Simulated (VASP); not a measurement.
The system is KF.

```
K F
1.0
     4.66440    0.00000    0.00000
    -2.33220    3.88413    0.00000
     0.00000    0.00000    5.27130
K F
2 2
Direct
  0.32980 0.65959 0.93750
  0.67020 0.34041 0.43750
  0.33083 0.66165 0.43750
  0.66917 0.33835 0.93750
```

This cell differs from its parent crystal: uniaxial x strain +4.0%.

Base run:

- Program: VASP 6.6.1
- Functional: PBE
- Potentials or basis: VASP PAW PBE potentials, release 64 (K_sv, F)
- Cutoff: 520 eV
- k mesh: 6 × 6 × 6
- Occupations: fermi-dirac, width 0.02 eV
- Spin: no spin polarisation

Its results: band gap on the k mesh 5.22 eV; pressure 0.3 GPa.

Q: The run is repeated on the same cell with these changes: functional from PBE to r2SCAN; occupations from fermi-dirac, width 0.02 eV to gaussian, width 0.01 eV. What comes out?

A: Band gap on the k mesh 5.82 eV; pressure -0.9 GPa.

Caveats: the structure was generated, so it needn't be the stable form of KF; the PAW data sets were made with another functional, which shifts forces and pressure a little (at least some runs).

A k mesh can miss the band edges.

Wall times with 4 atoms in the input: PBE single point, 59 s; r2SCAN single point, 3.3 min. They ran on one MPI rank of Intel Xeon Platinum 8488C (Sapphire Rapids). Launch command: `mpirun -np 1 vasp_std > vasp.out`. Each time covers all that its run computed. The hosts were shared with other jobs.
